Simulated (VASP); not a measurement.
# Ag (I4/mmm) in VASP: notebook

The runs below take Ag through single point, with PBE.

Program: VASP 6.6.1. These are calculated values, not measurements. Logs are shortened: lines on timing, memory, paths and dates and some standing lists are left out, and cuts for length are marked.

**1. The cell of the first run**

Symmetry: I4/mmm, No. 139, tetragonal system. The conventional cell has a = 2.803 Å, b = 2.803 Å, c = 4.086 Å, α = 90.00°, β = 90.00°, γ = 90.00°. Ag (site symmetry 4/mmm) has 12 Ag at 2.80 to 2.85 Å within 3.7 Å.

**2. Single point, PBE (strain -0.030 along x and y, +0.000 along z)**

INCAR

```
PREC = Accurate ; ENCUT = 520
EDIFF = 1E-6 ; ISMEAR = 0
SIGMA = 0.15 ; LREAL = F
LASPH = T ; NELM = 60
ALGO = Normal ; ISIF = 2
LWAVE = F ; LCHARG = F
GGA = PE ; NBANDS = 12
```

KPOINTS

```
Automatic mesh
0
Gamma
  20 20 20
```

POSCAR

```
Ag
1.0
    0.0000000000      1.9818070000      2.0431000000
    1.9818070000      0.0000000000      2.0431000000
    1.9818070000      1.9818070000      0.0000000000
Ag
1
Direct
    0.0000000000      0.0000000000      0.0000000000
```

Potentials or basis: VASP PAW PBE potentials, release 64 (Ag).

The run is started by

```
$ cat potpaw_PBE.64/Ag/POTCAR > POTCAR
$ mpirun -np 1 vasp_std > vasp.out
```

OUTCAR:

```text
PREC = Accurate
   ENCUT = 520
   EDIFF = 1E-6
   ISMEAR = 0
   LREAL = F
   LASPH = T
   NELM = 60
   ISIF = 2
   GGA = PE

 ion  position               nearest neighbor table
   1  0.000  0.000  0.000-

  LATTYP: Found a body centered tetragonal cell.
 ALAT       =     2.8026983374
 C/A-ratio  =     1.4579521262

  Lattice vectors:

 A1 = (  -1.9818070000,   0.0000000000,   2.0431000000)
 A2 = (   1.9818070000,   0.0000000000,   2.0431000000)
 A3 = (   0.0000000000,   1.9818070000,  -2.0431000000)

Analysis of symmetry for initial positions (statically):
=====================================================================
 Subroutine PRICEL returns:
 Original cell was already a primitive cell.

 Routine SETGRP: Setting up the symmetry group for a
 body centered tetragonal supercell.

 Subroutine GETGRP returns: Found 16 space group operations
 (whereof 16 operations were pure point group operations)
 out of a pool of 16 trial point group operations.

The static configuration has the point symmetry D_4h.

Analysis of symmetry for dynamics (positions and initial velocities):
=====================================================================
 Subroutine PRICEL returns:
 Original cell was already a primitive cell.

 Routine SETGRP: Setting up the symmetry group for a
 body centered tetragonal supercell.

 Subroutine GETGRP returns: Found 16 space group operations
 (whereof 16 operations were pure point group operations)
 out of a pool of 16 trial point group operations.

The dynamic configuration has the point symmetry D_4h.

 Subroutine INISYM returns: Found 16 space group operations
 (whereof 16 operations are pure point group operations),
 and found     1 'primitive' translations

----------------------------------------------------------------------------------------

                                     Primitive cell

  volume of cell :      16.0488

  direct lattice vectors                    reciprocal lattice vectors
     0.000000000  1.981807000  2.043100000    -0.252295001  0.252295001  0.244726151
     1.981807000  0.000000000  2.043100000     0.252295001 -0.252295001  0.244726151
     1.981807000  1.981807000  0.000000000     0.252295001  0.252295001 -0.244726151

  length of vectors
     2.846369020  2.846369020  2.802698337     0.432662021  0.432662021  0.432662021

  position of ions in fractional coordinates (direct lattice)
     0.000000000  0.000000000  0.000000000

  ion indices of the primitive-cell ions
   primitive index   ion index
                 1           1

----------------------------------------------------------------------------------------

 KPOINTS: Automatic mesh

Automatic generation of k-mesh.
 Grid dimensions read from file:
 generate k-points for:   20   20   20

 Generating k-lattice:

  Cartesian coordinates                     Fractional coordinates (reciprocal lattice)
    -0.012614750  0.012614750  0.012236308     0.050000000 -0.000000000  0.000000000
     0.012614750 -0.012614750  0.012236308    -0.000000000  0.050000000  0.000000000
     0.012614750  0.012614750 -0.012236308     0.000000000  0.000000000  0.050000000

  Length of vectors
     0.021633101  0.021633101  0.021633101

  Shift w.r.t. Gamma in fractional coordinates (k-lattice)
     0.000000000  0.000000000  0.000000000

 Subroutine IBZKPT returns following result:
 ===========================================

 Found    641 irreducible k-points:

 Following reciprocal coordinates:
            Coordinates               Weight
  0.000000  0.000000  0.000000      1.000000
  0.050000 -0.000000  0.000000      8.000000
  0.100000 -0.000000  0.000000      8.000000
  0.150000  0.000000  0.000000      8.000000
  0.200000 -0.000000  0.000000      8.000000
  0.250000  0.000000  0.000000      8.000000
[... 16 lines left out ...]
 -0.400000  0.050000  0.000000      8.000000
 -0.350000  0.050000  0.000000      8.000000
 [... further k-points ...]
   k-points           NKPTS =    641   k-points in BZ     NKDIM =    641   number of bands    NBANDS=     12
   number of dos      NEDOS =    301   number of ions     NIONS =      1
   total plane-waves  NPLWV =  13824
   dimension x,y,z NGX =    24 NGY =   24 NGZ =   24
   dimension x,y,z NGXF=    48 NGYF=   48 NGZF=   48
   ions per type =               1
   NGX,Y,Z   is equivalent  to a cutoff of  14.02, 14.02, 14.24 a.u.
   NGXF,Y,Z  is equivalent  to a cutoff of  28.04, 28.04, 28.47 a.u.
 SYSTEM =  unknown system
   PREC   = accura    normal or accurate (medium, high low for compatibility)
   ISTART =      0    job   : 0-new  1-cont  2-samecut
   ICHARG =      2    charge: 1-file 2-atom 10-const
   ISPIN  =      1    spin polarized calculation?
   LNONCOLLINEAR =      F non collinear calculations
   LSORBIT =      F    spin-orbit coupling
   LASPH  =      T    aspherical Exc in radial PAW
   ENCUT  =  520.0 eV  38.22 Ry    6.18 a.u.   5.29  5.29  5.21*2*pi/ulx,y,z
   NELM   =     60;   NELMIN=  2; NELMDL= -5     # of ELM steps
   EDIFF  = 0.1E-05   stopping-criterion for ELM
   LREAL  =      F    real-space projection
   EDIFFG = 0.1E-04   stopping-criterion for IOM
   NSW    =      0    number of steps for IOM
   IBRION =     -1    ionic relax: 0-MD 1-quasi-New 2-CG
   NFREE  =      0    steps in history (QN), initial steepest desc. (CG)
   ISIF   =      2    stress and relaxation
   ISYM   =      2    0-nonsym 1-usesym 2-fastsym
   POTIM  = 0.5000    time-step for ionic-motion
   TEBEG  =    0.0;   TEEND  =   0.0 temperature during run
   PSTRESS=    0.0 pullay stress
   NELECT =      11.0000    total number of electrons
   NUPDOWN=      -1.0000    fix difference up-down
   EMIN   =  10.00;   EMAX   =-10.00  energy-range for DOS
   EFERMI =   0.00;   METHOD = LEGACY
   ISMEAR =     0;   SIGMA  =   0.15  broadening in eV -4-tet -1-fermi 0-gaus
   EFERMI_NEDOS =   21; number of points for ismear=-14 and -15
   IALGO  =     38    algorithm
   IMIX   =      4    mixing-type and parameters
     AMIX     =   0.40;   BMIX     =  1.00
     AMIX_MAG =   1.60;   BMIX_MAG =  1.00
  volume/ion in A,a.u.               =      16.05       108.30
  Fermi-wavevector in a.u.,A,eV,Ry     =   1.443416  2.727661 28.347068  2.083451
  Thomas-Fermi vector in A             =   2.561826
   LORBIT       =      0    0 simple, 1 ext, 2 COOP (PROOUT), +10 PAW based schemes
   GGA     = PE    functional components
   LHFCALC =     F    Hartree Fock is set to
   AEXX    =    0.0000 exact exchange contribution
   IVDW    =     0    specifies the selected vdW correction
   LEPSILON=     F    determine dielectric tensor
   LRPA    =     F    only Hartree local field effects (RPA)
 non-spin polarized calculation
 Gauss-broadening in eV      SIGMA  =   0.15
  energy-cutoff  :      520.00
  volume of cell :       16.05
 maximum number of plane-waves:       452
 NGX is ok and might be reduce to    24

 number of electron      11.0000003 magnetization

 Free energy of the ion-electron system (eV)
  ---------------------------------------------------
  ext. energy  EPLUGINS =         0.00000000
  ---------------------------------------------------
  free energy    TOTEN  =        -2.65551394 eV

  energy without entropy =       -2.65306903  energy(sigma->0) =       -2.65429149

 E-fermi :   9.3264     XC(G=0): -12.5752

 val. band max:        9.3143340817   @ k =   0.5000   0.1500   0.3500
 cond. band min:       9.3318188116   @ k =   0.4500   0.0000   0.3000
 fundamental gap:      0.0174847299
 Fermi energy:         9.3264492088

 k-point     1 :       0.0000    0.0000    0.0000
  band No.  band energies     occupation
      1       1.0770      2.00000
      2       4.1245      2.00000
      3       4.3386      2.00000
      4       4.3386      2.00000
      5       5.3000      2.00000
      6       5.5250      2.00000
      7      25.4585      0.00000
      8      29.0592      0.00000
      9      29.5471      0.00000
     10      29.5471      0.00000
     11      34.3451      0.00000
     12      35.7865      0.00000

 k-point     2 :       0.0500   -0.0000    0.0000
  band No.  band energies     occupation
      1       1.1596      2.00000
      2       4.1343      2.00000
      3       4.3320      2.00000
      4       4.3626      2.00000
      5       5.2927      2.00000
      6       5.5128      2.00000
      7      25.4957      0.00000
      8      28.6287      0.00000
      9      29.3280      0.00000
     10      29.5962      0.00000
     11      34.6111      0.00000
     12      35.6943      0.00000

 k-point     3 :       0.1000   -0.0000    0.0000
  band No.  band energies     occupation
      1       1.3999      2.00000
      2       4.1394      2.00000
      3       4.3385      2.00000
      4       4.4278      2.00000
      5       5.2795      2.00000
      6       5.4831      2.00000
      7      25.4691      0.00000
      8      27.3132      0.00000
      9      29.4157      0.00000
     10      29.7276      0.00000
     11      33.9134      0.00000
     12      35.3693      0.00000

 k-point     4 :       0.1500    0.0000    0.0000
  band No.  band energies     occupation
      1       1.7696      2.00000
      2       4.1250      2.00000
      3       4.3821      2.00000
      4       4.5117      2.00000
      5       5.2888      2.00000
      6       5.4593      2.00000
      7      24.6124      0.00000
      8      26.5181      0.00000
      9      29.5874      0.00000
     10      29.8904      0.00000
     11      33.0463      0.00000
     12      34.5569      0.00000

 k-point     5 :       0.2000   -0.0000    0.0000
  band No.  band energies     occupation
      1       2.1939      2.00000
      2       4.1828      2.00000
      3       4.4141      2.00000
      4       4.5745      2.00000
      5       5.3619      2.00000
      6       5.4806      2.00000
      7      22.8638      0.00000
      8      26.3601      0.00000
      9      29.7050      0.00000
     10      29.9926      0.00000
     11      32.5821      0.00000
     12      33.6757      0.00000
[... 228 lines left out ...]
      1       2.5571      2.00000
      2       4.1088      2.00000
      3       4.3788      2.00000
      4       6.1358      2.00000
      5       6.2577      2.00000
      6       8.9180      1.99988
      7      13.3641      0.00000
      8      24.5423      0.00000
      9      27.1690      0.00000
     10      27.8570      0.00000
     11      33.0459      0.00000
     12      33.6171      0.00000

 k-point    22 :      -0.4500    0.0500    0.0000
  band No.  band energies     occupation
      1       2.5631      2.00000
      2       4.1214      2.00000
      3       4.3768      2.00000
      4       6.1497      2.00000
      5       6.2033      2.00000
      6       8.7798      2.00000
      7      13.5526      0.00000
      8      24.5212      0.00000
      9      27.0331      0.00000
     10      28.1856      0.00000
     11      33.0855      0.00000
     12      33.5149      0.00000

 k-point    23 :      -0.4000    0.0500    0.0000
  band No.  band energies     occupation
      1       2.6022      2.00000
      2       4.1635      2.00000
      3       4.4063      2.00000
      4       6.0282      2.00000
      5       6.0742      2.00000
      6       7.8983      2.00000
      7      14.7835      0.00000
      8      24.6468      0.00000
      9      27.1507      0.00000
     10      28.7539      0.00000
     11      33.0331      0.00000
     12      33.3688      0.00000

 k-point    24 :      -0.3500    0.0500    0.0000
  band No.  band energies     occupation
      1       2.6611      2.00000
      2       4.2269      2.00000
      3       4.4626      2.00000
      4       5.7327      2.00000
      5       5.8900      2.00000
      6       6.9309      2.00000
      7      16.4555      0.00000
      8      24.9021      0.00000
      9      27.4850      0.00000
     10      29.5363      0.00000
     11      32.8548      0.00000
     12      33.1750      0.00000

 [... further k-points ...]

------------------------ aborting loop because EDIFF is reached ----------------------------------------

  FORCE on cell =-STRESS in cart. coord.  units (eV):
  Direction    XX          YY          ZZ          XY          YZ          ZX
  --------------------------------------------------------------------------------------
  -------------------------------------------------------------------------------------
  Total        1.3512457      1.3512457      1.1807495      0.0000000     -0.0000000      0.0000000
  in kB      134.8970900    134.8970900    117.8761657      0.0000000     -0.0000000      0.0000000
  external PRESSURE =     129.2234486 kB  Pullay stress =       0.0000000 kB

 VOLUME and BASIS-vectors are now :
 -----------------------------------------------------------------------------
  energy-cutoff  :      520.00
  volume of cell :       16.05
      direct lattice vectors                 reciprocal lattice vectors
     0.000000000  1.981807000  2.043100000    -0.252295001  0.252295001  0.244726151
     1.981807000  0.000000000  2.043100000     0.252295001 -0.252295001  0.244726151
     1.981807000  1.981807000  0.000000000     0.252295001  0.252295001 -0.244726151

 POSITION                                       TOTAL-FORCE (eV/Angst)
 -----------------------------------------------------------------------------------
      0.00000      0.00000      0.00000         0.000000      0.000000     -0.000000
 -----------------------------------------------------------------------------------
    total drift:                               -0.000000     -0.000000     -0.000000

  FREE ENERGIE OF THE ION-ELECTRON SYSTEM (eV)
  ---------------------------------------------------
  free  energy   TOTEN  =        -2.6555139413 eV

  energy  without entropy=       -2.6530690325  energy(sigma->0) =       -2.65429149
```

Wall time 66 s (1 thread of Intel Xeon Platinum 8488C (Sapphire Rapids), shared host); peak memory 0.24 GiB.

Results:

```
Free energy            : -2.6555 eV
Pressure               : 12.9 GPa
Band gap on the k mesh : zero (an odd number of electrons rules out a gap without spin polarisation)
```

Stress tensor (GPa, compression positive):
```
13.49  0.00  0.00
 0.00 13.49  0.00
 0.00  0.00 11.79
```

Levels at points of the mesh, in eV from the Fermi level:
```
           k point  band 2  band 3  band 4  band 5  band 6  band 7  band 8  band 9  band 10  band 11
(0.00, 0.00, 0.00)   -5.20   -4.99   -4.99   -4.03   -3.80   16.13   19.73   20.22    20.22    25.02
(0.50, 0.00, 0.00)   -5.19   -4.99   -3.07   -2.98   -0.59    3.94   15.30   18.19    18.84    23.35
(0.50, 0.50, 0.00)   -6.73   -3.05   -2.81   -2.81    1.17    6.69   11.33   11.33    18.26    18.41
(0.50, 0.00, 0.50)   -6.72   -3.07   -2.87   -2.71    1.71    7.47   10.74   10.81    17.73    17.87
```

Caveat: the cell differs from its parent crystal (strain -0.030 along x and y, +0.000 along z); the cell stands under pressure.

**3. Single point, PBE (strain -0.015 along x and y, -0.030 along z)**

INCAR

```
PREC = Accurate ; ENCUT = 520
EDIFF = 1E-6 ; ISMEAR = 0
SIGMA = 0.15 ; LREAL = False
LASPH = True ; NELM = 100
ALGO = Normal ; ISIF = 2
LWAVE = False ; LCHARG = False
GGA = PE ; NBANDS = 12
```

KPOINTS

```
regular mesh
0
Gamma
  20 20 20
```

POSCAR

```
Ag
1.0
    0.0000000000      2.0124535000      1.9818070000
    2.0124535000      0.0000000000      1.9818070000
    2.0124535000      2.0124535000      0.0000000000
Ag
1
Direct
    0.0000000000      0.0000000000      0.0000000000
```

Potentials or basis: VASP PAW PBE potentials, release 64 (Ag).

The run is started by

```
$ cat potpaw_PBE.64/Ag/POTCAR > POTCAR
$ mpirun -np 1 vasp_std > vasp.out
```

It took 60 s on 1 thread of Intel Xeon Platinum 8488C (Sapphire Rapids), shared host; peak memory 0.24 GiB.

It converged, with:

* Free energy: -2.6571 eV
* Pressure: 12.9 GPa
* Band gap on the k mesh: zero (an odd number of electrons rules out a gap without spin polarisation)

Stress tensor (GPa, compression positive):
```
12.62  0.00  0.00
 0.00 12.62  0.00
 0.00  0.00 13.33
```

Levels at points of the mesh, in eV from the Fermi level:
| k point | band 2 | band 3 | band 4 | band 5 | band 6 | band 7 | band 8 | band 9 | band 10 | band 11 |
| --- | --- | --- | --- | --- | --- | --- | --- | --- | --- | --- |
| (0.00, 0.00, 0.00) | -5.09 | -5.09 | -4.99 | -3.96 | -3.85 | 16.13 | 19.98 | 19.98 | 20.23 | 25.02 |
| (0.50, 0.00, 0.00) | -5.13 | -5.03 | -3.05 | -3.00 | -0.59 | 3.94 | 15.35 | 18.30 | 18.68 | 23.56 |
| (0.50, 0.50, 0.00) | -6.71 | -3.06 | -2.78 | -2.78 | 1.72 | 7.47 | 10.77 | 10.77 | 17.73 | 17.85 |
| (0.50, 0.00, 0.50) | -6.72 | -3.06 | -2.83 | -2.76 | 1.44 | 7.08 | 11.03 | 11.07 | 18.00 | 18.14 |

Caveat: the cell differs from its parent crystal (strain -0.015 along x and y, -0.030 along z); the cell stands under pressure.

**4. Single point, PBE (strain -0.030 along x and y, +0.015 along z)**

INCAR

```
SYSTEM = Ag
PREC     = Accurate       ! precision mode
ENCUT    = 520            ! plane-wave cutoff, eV
EDIFF    = 1E-6           ! SCF threshold, eV
ISMEAR   = 0              ! smearing method
SIGMA    = 0.15           ! smearing width, eV
LREAL    = .FALSE.        ! projectors in reciprocal space
LASPH    = .TRUE.         ! aspherical terms in the spheres
NELM     = 80             ! most SCF steps
ALGO     = Normal         ! electronic algorithm
ISIF     = 2              ! what is computed and relaxed
LWAVE    = .FALSE.        ! write WAVECAR
LCHARG   = .FALSE.        ! write CHGCAR
GGA      = PE             ! functional
NBANDS   = 12             ! bands
```

KPOINTS

```
regular mesh
0
G
  20 20 20
  0 0 0
```

POSCAR

```
Ag
1.0
    0.0000000000      1.9818070000      2.0737465000
    1.9818070000      0.0000000000      2.0737465000
    1.9818070000      1.9818070000      0.0000000000
Ag
1
Direct
    0.0000000000      0.0000000000      0.0000000000
```

The run is started by

```
$ cat potpaw_PBE.64/Ag/POTCAR > POTCAR
$ mpirun -np 1 vasp_std > vasp.out
```

It took 61 s on 1 thread of Intel Xeon Platinum 8488C (Sapphire Rapids), shared host; peak memory 0.24 GiB.

The run converged. Its results:

- Free energy: -2.6713 eV
- Pressure: 10.7 GPa
- Band gap on the k mesh: zero (an odd number of electrons rules out a gap without spin polarisation)

Stress tensor (GPa, compression positive):
```
11.50  0.00  0.00
 0.00 11.50  0.00
 0.00  0.00  9.01
```

Levels at points of the mesh, in eV from the Fermi level:
| k point | band 4 | band 5 | band 6 | band 7 | band 8 | band 9 |
| --- | --- | --- | --- | --- | --- | --- |
| (0.00, 0.00, 0.00) | -4.90 | -4.06 | -3.73 | 16.12 | 19.48 | 20.17 |
| (0.50, 0.00, 0.00) | -3.09 | -2.96 | -0.55 | 3.85 | 15.19 | 17.96 |
| (0.50, 0.50, 0.00) | -2.82 | -2.82 | 1.01 | 6.33 | 11.43 | 11.43 |
| (0.50, 0.00, 0.50) | -2.92 | -2.67 | 1.81 | 7.47 | 10.57 | 10.66 |

Caveat: the cell differs from its parent crystal (strain -0.030 along x and y, +0.015 along z); the cell stands under pressure.

[end of part 1 of 2]

The gap in the log of VASP goes by the Fermi energy; the results here count the filled bands.